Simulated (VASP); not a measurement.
# Pb (P6/mmm) in VASP: a series of runs

The runs below take Pb through single point, relaxation of cell and atoms, with BLYP.

Program: VASP 6.6.1. These are calculated values, not measurements. Logs are shortened: lines on timing, memory, paths and dates and some standing lists are left out, and cuts for length are marked.

### Step 1. The cell of the first run

The structure is hexagonal, space group P6/mmm (No. 191). Conventional cell: a = 6.119 Å, b = 6.119 Å, c = 3.640 Å, α = 90.00°, β = 90.00°, γ = 120.00°. Within 4.8 Å of Pb (site symmetry 6/mmm) lie 14 Pb at 3.64 to 3.97 Å. Pb (site symmetry -6m2) has 11 Pb at 3.53 to 3.97 Å within 4.6 Å.

This isn't the form of Pb at room conditions, which is fcc.

### Step 2. Single point, BLYP (39.35 Å³/atom)

The input, INCAR:

```
PREC     = Accurate       # precision mode
ENCUT    = 520            # plane-wave cutoff, eV
EDIFF    = 1E-6           # SCF threshold, eV
ISMEAR   = -1             # smearing method
SIGMA    = 0.1            # smearing width, eV
LREAL    = False          # projectors in reciprocal space
LASPH    = True           # aspherical terms in the spheres
NELM     = 80             # most SCF steps
ALGO     = Normal         # electronic algorithm
ISIF     = 2              # what is computed and relaxed
LWAVE    = False          # write WAVECAR
LCHARG   = True           # write CHGCAR
GGA      = B5             # functional
ALDAX    = 1.0          
AGGAX    = 1.0          
AGGAC    = 1.0          
ALDAC    = 0.0          
LELF     = True           # ELF
LVHAR    = True         
NBANDS   = 28             # bands
```

The input, KPOINTS:

```
Automatic mesh
0
Gamma
  7 7 10
```

The input, POSCAR:

```
Pb
1.0
    6.1194083189      0.0000000000      0.0000000000
   -3.0597041595      5.2995630603      0.0000000000
    0.0000000000      0.0000000000      3.6404260651
Pb
3
Direct
    0.0000000000      1.0000000000      0.0000000000
    0.3333333333      0.6666666667      0.5000000000
    0.6666666667      0.3333333333      0.5000000000
```

Potentials or basis: VASP PAW PBE potentials, release 64 (Pb_d).

Command:

```bash
$ cat potpaw_PBE.64/Pb_d/POTCAR > POTCAR
$ mpirun -np 1 vasp_std > vasp.out
```

OUTCAR:

```text
PREC = Accurate
   ENCUT = 520
   EDIFF = 1E-6
   ISMEAR = -1
   LREAL = False
   LASPH = True
   NELM = 80
   ISIF = 2
   GGA = B5

 ion  position               nearest neighbor table
   1  0.000  0.000  0.000-   2 3.97   3 3.97   2 3.97   3 3.97   3 3.97   3 3.97   2 3.97   2 3.97
                             3 3.97   3 3.97   2 3.97   2 3.97
   2  0.333  0.667  0.500-   3 3.53   3 3.53   3 3.53   1 3.97   1 3.97   1 3.97   1 3.97   1 3.97
                             1 3.97
   3  0.667  0.333  0.500-   2 3.53   2 3.53   2 3.53   1 3.97   1 3.97   1 3.97   1 3.97   1 3.97
                             1 3.97

  LATTYP: Found a hexagonal cell.
 ALAT       =     6.1194083189
 C/A-ratio  =     0.5948983750

  Lattice vectors:

 A1 = (   6.1194083189,   0.0000000000,   0.0000000000)
 A2 = (  -3.0597041595,   5.2995630603,   0.0000000000)
 A3 = (   0.0000000000,   0.0000000000,   3.6404260651)

Analysis of symmetry for initial positions (statically):
=====================================================================
 Subroutine PRICEL returns:
 Original cell was already a primitive cell.

 Routine SETGRP: Setting up the symmetry group for a
 hexagonal supercell.

 Subroutine GETGRP returns: Found 24 space group operations
 (whereof 24 operations were pure point group operations)
 out of a pool of 24 trial point group operations.

The static configuration has the point symmetry D_6h.

Analysis of symmetry for dynamics (positions and initial velocities):
=====================================================================
 Subroutine PRICEL returns:
 Original cell was already a primitive cell.

 Routine SETGRP: Setting up the symmetry group for a
 hexagonal supercell.

 Subroutine GETGRP returns: Found 24 space group operations
 (whereof 24 operations were pure point group operations)
 out of a pool of 24 trial point group operations.

The dynamic configuration has the point symmetry D_6h.

 Subroutine INISYM returns: Found 24 space group operations
 (whereof 24 operations are pure point group operations),
 and found     1 'primitive' translations

----------------------------------------------------------------------------------------

                                     Primitive cell

  volume of cell :     118.0597

  direct lattice vectors                    reciprocal lattice vectors
     6.119408319  0.000000000  0.000000000     0.163414492  0.094347401  0.000000000
    -3.059704159  5.299563060  0.000000000     0.000000000  0.188694802  0.000000000
     0.000000000  0.000000000  3.640426065     0.000000000  0.000000000  0.274693122

  length of vectors
     6.119408319  6.119408319  3.640426065     0.188694802  0.188694802  0.274693122

  position of ions in fractional coordinates (direct lattice)
     0.000000000  0.000000000  0.000000000
     0.333333333  0.666666667  0.500000000
     0.666666667  0.333333333  0.500000000

  ion indices of the primitive-cell ions
   primitive index   ion index
                 1           1
                 2           2
                 3           3

----------------------------------------------------------------------------------------

 KPOINTS: Automatic mesh

Automatic generation of k-mesh.
 Grid dimensions read from file:
 generate k-points for:    7    7   10

 Generating k-lattice:

  Cartesian coordinates                     Fractional coordinates (reciprocal lattice)
     0.023344927  0.013478200  0.000000000     0.142857143 -0.000000000  0.000000000
     0.000000000  0.026956400  0.000000000     0.000000000  0.142857143  0.000000000
     0.000000000  0.000000000  0.027469312     0.000000000  0.000000000  0.100000000

  Length of vectors
     0.026956400  0.026956400  0.027469312

  Shift w.r.t. Gamma in fractional coordinates (k-lattice)
     0.000000000  0.000000000  0.000000000

 Subroutine IBZKPT returns following result:
 ===========================================

 Found     48 irreducible k-points:

 Following reciprocal coordinates:
            Coordinates               Weight
  0.000000  0.000000  0.000000      1.000000
  0.142857  0.000000  0.000000      6.000000
  0.285714  0.000000  0.000000      6.000000
  0.428571 -0.000000  0.000000      6.000000
  0.142857  0.142857  0.000000      6.000000
  0.285714  0.142857  0.000000     12.000000
[... 16 lines left out ...]
  0.428571  0.142857  0.200000     12.000000
  0.285714  0.285714  0.200000     12.000000
 [... further k-points ...]
   k-points           NKPTS =     48   k-points in BZ     NKDIM =     48   number of bands    NBANDS=     28
   number of dos      NEDOS =    301   number of ions     NIONS =      3
   total plane-waves  NPLWV =  64512
   dimension x,y,z NGX =    48 NGY =   48 NGZ =   28
   dimension x,y,z NGXF=    96 NGYF=   96 NGZF=   56
   ions per type =               3
   NGX,Y,Z   is equivalent  to a cutoff of  13.04, 13.04, 12.79 a.u.
   NGXF,Y,Z  is equivalent  to a cutoff of  26.08, 26.08, 25.57 a.u.
 SYSTEM =  unknown system
   PREC   = accura    normal or accurate (medium, high low for compatibility)
   ISTART =      0    job   : 0-new  1-cont  2-samecut
   ICHARG =      2    charge: 1-file 2-atom 10-const
   ISPIN  =      1    spin polarized calculation?
   LNONCOLLINEAR =      F non collinear calculations
   LSORBIT =      F    spin-orbit coupling
   LASPH  =      T    aspherical Exc in radial PAW
   ENCUT  =  520.0 eV  38.22 Ry    6.18 a.u.  11.38 11.38  6.77*2*pi/ulx,y,z
   NELM   =     80;   NELMIN=  2; NELMDL= -5     # of ELM steps
   EDIFF  = 0.1E-05   stopping-criterion for ELM
   LREAL  =      F    real-space projection
   EDIFFG = 0.1E-04   stopping-criterion for IOM
   NSW    =      0    number of steps for IOM
   IBRION =     -1    ionic relax: 0-MD 1-quasi-New 2-CG
   NFREE  =      0    steps in history (QN), initial steepest desc. (CG)
   ISIF   =      2    stress and relaxation
   ISYM   =      2    0-nonsym 1-usesym 2-fastsym
   POTIM  = 0.5000    time-step for ionic-motion
   TEBEG  =    0.0;   TEEND  =   0.0 temperature during run
   PSTRESS=    0.0 pullay stress
   NELECT =      42.0000    total number of electrons
   NUPDOWN=      -1.0000    fix difference up-down
   EMIN   =  10.00;   EMAX   =-10.00  energy-range for DOS
   EFERMI =   0.00;   METHOD = LEGACY
   ISMEAR =    -1;   SIGMA  =   0.10  broadening in eV -4-tet -1-fermi 0-gaus
   EFERMI_NEDOS =   21; number of points for ismear=-14 and -15
   IALGO  =     38    algorithm
   IMIX   =      4    mixing-type and parameters
     AMIX     =   0.40;   BMIX     =  1.00
     AMIX_MAG =   1.60;   BMIX_MAG =  1.00
  volume/ion in A,a.u.               =      39.35       265.57
  Fermi-wavevector in a.u.,A,eV,Ry     =   1.159998  2.192079 18.307946  1.345596
  Thomas-Fermi vector in A             =   2.296585
   LORBIT       =      0    0 simple, 1 ext, 2 COOP (PROOUT), +10 PAW based schemes
   GGA     = B5    functional components
   LHFCALC =     F    Hartree Fock is set to
   AEXX    =    0.0000 exact exchange contribution
   IVDW    =     0    specifies the selected vdW correction
   LEPSILON=     F    determine dielectric tensor
   LRPA    =     F    only Hartree local field effects (RPA)
 non-spin polarized calculation
  energy-cutoff  :      520.00
  volume of cell :      118.06
 maximum number of plane-waves:      3194
 NGX is ok and might be reduce to    48

 number of electron      41.9999992 magnetization

 Free energy of the ion-electron system (eV)
  ---------------------------------------------------
  ext. energy  EPLUGINS =         0.00000000
  ---------------------------------------------------
  free energy    TOTEN  =        -8.41101815 eV

  energy without entropy =       -8.34378373  energy(sigma->0) =       -8.37740094

 E-fermi :   5.0821     XC(G=0):  -8.4271

 val. band max:        5.0757426623   @ k =   0.1429   0.1429   0.5000
 cond. band min:       5.1988804407   @ k =   0.1429   0.0000   0.4000
 fundamental gap:      0.1231377784
 Fermi energy:         5.0821297026

 k-point     1 :       0.0000    0.0000    0.0000
  band No.  band energies     occupation
      1     -12.0125      2.00000
      2     -11.9253      2.00000
      3     -11.9253      2.00000
      4     -11.8883      2.00000
      5     -11.8883      2.00000
      6     -11.8363      2.00000
[... 20 lines left out ...]
     27      10.8628      0.00000
     28      11.7320      0.00000

 k-point     2 :       0.1429    0.0000    0.0000
  band No.  band energies     occupation
      1     -12.0121      2.00000
      2     -11.9260      2.00000
      3     -11.9257      2.00000
      4     -11.8887      2.00000
      5     -11.8881      2.00000
      6     -11.8347      2.00000
[... 20 lines left out ...]
     27      10.7148      0.00000
     28      11.8369      0.00000

 k-point     3 :       0.2857    0.0000    0.0000
  band No.  band energies     occupation
      1     -12.0112      2.00000
      2     -11.9279      2.00000
      3     -11.9275      2.00000
      4     -11.8897      2.00000
      5     -11.8872      2.00000
      6     -11.8297      2.00000
[... 20 lines left out ...]
     27      10.4649      0.00000
     28      12.1222      0.00000

 k-point     4 :       0.4286   -0.0000    0.0000
  band No.  band energies     occupation
      1     -12.0106      2.00000
      2     -11.9309      2.00000
      3     -11.9287      2.00000
      4     -11.8904      2.00000
      5     -11.8862      2.00000
      6     -11.8217      2.00000
[... 578 lines left out ...]
     27       9.1911      0.00000
     28      12.4317      0.00000

 k-point    23 :       0.4286    0.1429    0.2000
  band No.  band energies     occupation
      1     -11.9500      2.00000
      2     -11.9271      2.00000
      3     -11.9268      2.00000
      4     -11.9119      2.00000
      5     -11.9088      2.00000
      6     -11.7789      2.00000
[... 20 lines left out ...]
     27       8.7446      0.00000
     28      12.2685      0.00000

 k-point    24 :       0.2857    0.2857    0.2000
  band No.  band energies     occupation
      1     -11.9500      2.00000
      2     -11.9275      2.00000
      3     -11.9269      2.00000
      4     -11.9099      2.00000
      5     -11.9093      2.00000
      6     -11.7833      2.00000
[... 20 lines left out ...]
     27       9.2560      0.00000
     28      12.8525      0.00000

 [... further k-points ...]

------------------------ aborting loop because EDIFF is reached ----------------------------------------

  FORCE on cell =-STRESS in cart. coord.  units (eV):
  Direction    XX          YY          ZZ          XY          YZ          ZX
  --------------------------------------------------------------------------------------
  -------------------------------------------------------------------------------------
  Total       -1.8199203     -1.8199203     -2.2113099      0.0000000      0.0000000      0.0000000
  in kB      -24.6979687    -24.6979687    -30.0094802      0.0000000      0.0000000      0.0000000
  external PRESSURE =     -26.4684726 kB  Pullay stress =       0.0000000 kB

 VOLUME and BASIS-vectors are now :
 -----------------------------------------------------------------------------
  energy-cutoff  :      520.00
  volume of cell :      118.06
      direct lattice vectors                 reciprocal lattice vectors
     6.119408319  0.000000000  0.000000000     0.163414492  0.094347401  0.000000000
    -3.059704159  5.299563060  0.000000000     0.000000000  0.188694802  0.000000000
     0.000000000  0.000000000  3.640426065     0.000000000  0.000000000  0.274693122

 POSITION                                       TOTAL-FORCE (eV/Angst)
 -----------------------------------------------------------------------------------
      0.00000      0.00000      0.00000        -0.000000      0.000000      0.000000
     -0.00000      3.53304      1.82021         0.000000     -0.000000      0.000000
      3.05970      1.76652      1.82021        -0.000000      0.000000      0.000000
 -----------------------------------------------------------------------------------
    total drift:                               -0.000000      0.000000     -0.000000

  FREE ENERGIE OF THE ION-ELECTRON SYSTEM (eV)
  ---------------------------------------------------
  free  energy   TOTEN  =        -8.4110181539 eV

  energy  without entropy=       -8.3437837255  energy(sigma->0) =       -8.37740094
```

Run time: 60 s. Hardware: 1 thread of Intel Xeon 6975P-C (Granite Rapids), shared host; peak memory 0.3 GiB.

Results:

```
Free energy            : -8.4110 eV
Pressure               : -2.6 GPa
Band gap on the k mesh : zero (bands 21 and 22 overlap by 2.61 eV)
```

Stress tensor (GPa, compression positive):
```
-2.47  0.00  0.00
 0.00 -2.47  0.00
 0.00  0.00 -3.00
```

Levels at points of the mesh, in eV from the Fermi level:
```csv
k point,band 19,band 20,band 21,band 22,band 23,band 24
"(0.00, 0.00, 0.00)",-1.42,-1.42,-1.32,-1.32,2.69,5.38
"(0.00, 0.00, 0.50)",-1.85,-1.12,-0.16,-0.07,-0.07,0.99
```

Caveat: the PAW data sets were made with another functional, which shifts forces and pressure a little; spin-orbit coupling is left out, which moves the levels of the heavy elements.

### Step 3. Single point, BLYP

This run uses another cell than the first one, of 35.14 Å³/atom.

The input, INCAR:

```
PREC = Accurate
ENCUT = 520
EDIFF = 1E-6
ISMEAR = -1
SIGMA = 0.1
LREAL = False
LASPH = True
NELM = 80
ALGO = Normal
ISIF = 2
LWAVE = False
LCHARG = False
GGA = B5
ALDAX = 1.0
AGGAX = 1.0
AGGAC = 1.0
ALDAC = 0.0
NBANDS = 28
```

The input, KPOINTS:

```
regular mesh
0
Gamma
  8 8 12
```

The input, POSCAR:

```
Pb
1.0
    5.8925520172      0.0000000000      0.0000000000
   -2.9462760086      5.1030997400      0.0000000000
    0.0000000000      0.0000000000      3.5054696199
Pb
3
Direct
    0.0000000000      1.0000000000      0.0000000000
    0.3333333333      0.6666666667      0.5000000000
    0.6666666667      0.3333333333      0.5000000000
```

Potentials or basis: VASP PAW PBE potentials, release 64 (Pb_d).

Command:

```bash
$ cat potpaw_PBE.64/Pb_d/POTCAR > POTCAR
$ mpirun -np 1 vasp_std > vasp.out
```

It took 78 s on 1 thread of Intel Xeon 6975P-C (Granite Rapids), shared host; peak memory 0.32 GiB.

Results (log left out):

```
Free energy            : -8.5344 eV
Pressure               : -0.1 GPa
Band gap on the k mesh : zero (bands 21 and 22 overlap by 3.10 eV)
```

Stress tensor (GPa, compression positive):
```
-0.33  0.00  0.00
 0.00 -0.33  0.00
 0.00  0.00  0.33
```

Levels at points of the mesh, in eV from the Fermi level:
```csv
k point,band 18,band 19,band 20,band 21,band 22,band 23,band 24,band 25
"(0.00, 0.00, 0.00)",-7.35,-1.72,-1.72,-1.63,-1.63,2.90,6.14,6.14
"(0.50, 0.00, 0.00)",-8.02,-3.34,0.22,0.29,2.51,2.87,3.31,4.37
"(0.00, 0.00, 0.50)",-5.85,-2.03,-1.27,-0.26,-0.18,-0.18,0.97,0.97
"(0.50, 0.00, 0.50)",-7.12,-2.90,-2.48,-1.28,-0.86,0.67,2.54,3.27
```

Caveat: the PAW data sets were made with another functional, which shifts forces and pressure a little; spin-orbit coupling is left out, which moves the levels of the heavy elements.

(Continued in part 2 of 2.)

The gap in the log of VASP goes by the Fermi energy; the results here count the filled bands.